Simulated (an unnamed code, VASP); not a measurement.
WS2: VASP beside the unnamed code

```
W S
1.0
     3.18110    0.00000    0.00000
    -1.59055    2.75491    0.00000
     0.00000    0.00000   17.20500
W S
1 2
Direct
  0.33333 0.66667 0.00000
  0.66667 0.33333 0.90939
  0.66667 0.33333 0.09061
```

Change from the starting cell: strain along c alone, the other axes held, atoms relaxed: +1.5 %.

Alike in both runs: functional r2SCAN; k mesh 12 × 12 × 2; occupations gaussian, width 0.02 eV; no spin polarisation.

The unnamed code relaxed the structure, and its values are those at the end. VASP's run is a single point on that final structure, the one shown.

```csv
,VASP,unnamed code
version,VASP 6.6.1,unnamed code
potentials or method,"VASP PAW PBE potentials, release 64 (W_sv, S)","scalar-relativistic, plane waves, PAW"
plane-wave cutoff (eV),520,500
valence electrons in the cell,26,26
```

The unnamed code gave:

```
gap on the k mesh at the Fermi level (eV) : 1.89
least direct gap on the mesh (eV)         : 1.92
rms of the force components (eV/Å)        : 0.001
```

Question: Which values does VASP return?

Answer: gap on the k mesh at the Fermi level (eV): 1.91; least direct gap on the mesh (eV): 1.93; rms of the force components (eV/Å): 0.011.

VASP's potentials were made for PBE, not for r2SCAN. The unnamed code's warnings: stress scf threshold loose, xc potential rough in thin density.

Neither program's run includes spin-orbit coupling.

Run times:

|  | VASP | unnamed code |
| --- | --- | --- |
| wall time | not given | 106 s |
| run on | 1 core | 1 thread |
| processor | AMD EPYC 9R45 (Zen 5) | Intel Xeon at 2.7 GHz |
| launch command | `mpirun -np 1 vasp_std > vasp.out` | `dft run input.yaml --threads 1 --pin off --max-ram 2560MiB --backend cpu --events-out ev --progress --plain --runs-dir out` |

Each time is that of a single run on a host shared with other jobs, which can slow it. The unnamed code's time covers its whole relaxation, of 4 steps. The unnamed code was a development build. These times show the scale of the cost.
